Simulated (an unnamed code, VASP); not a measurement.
**One calculation of Ba2Te2H, two programs**

```xyz
5
Lattice="5.6632 0.0000 0.0000 0.0000 5.6632 0.0000 0.0000 0.0000 8.0090" Properties=species:S:1:pos:R:3 pbc="T T T"
Ba    2.8316    0.0000    6.0068
Ba    0.0000    2.8316    2.0023
Te    0.0000    0.0000    4.0045
Te    2.8316    2.8316    0.0000
H     0.0000    0.0000    0.0000
```

Change from the starting cell: ordered mixture with vacancies on the anion sites of fluorite (P-4m2, No. 115).

Alike in both runs: task relaxation of cell and atoms; functional PBE; k mesh 4 × 4 × 2; occupations gaussian, width 0.1 eV; no spin polarisation.

|  | VASP | unnamed code |
| --- | --- | --- |
| version | VASP 6.6.1 | unnamed code |
| potentials or method | VASP PAW PBE potentials, release 64 (Ba_sv, Te, H), cutoff 600 eV | scalar-relativistic, plane waves, PAW |
| valence electrons in the cell | 33 | 53 |

```csv
,VASP,unnamed code,unnamed code less VASP
"gap on the k mesh at the Fermi level, each at its own relaxed structure (eV)",none,none,-
relaxed volume (Å³/atom),39.32,39.03,-0.282
relaxed length of the cell vector where the two differ most in proportion (Å),6.272,6.237,-0.0344
```

A gap of «none» marks a metal or a gap that the smearing closes. VASP's potentials hold 33 valence electrons a cell and the unnamed code's 53, so a difference there can come from the potentials and not from the codes.

The k mesh is coarse, so the values compare programs but aren't converged. Neither program's run includes spin-orbit coupling. Noted on VASP's run: the volume moved by over 15 %.

Cost of the runs:

- unnamed code: 132 s of wall time on 1 thread of an Intel Xeon at 2.7 GHz, started by `dft run input.yaml --threads 1 --pin off --max-ram 2560MiB --backend cpu --events-out ev --progress --plain --runs-dir out`.

Each time is that of a single run on a shared host, so it is rough. The unnamed code's time covers its whole relaxation, of 12 steps. The unnamed code was a development build.
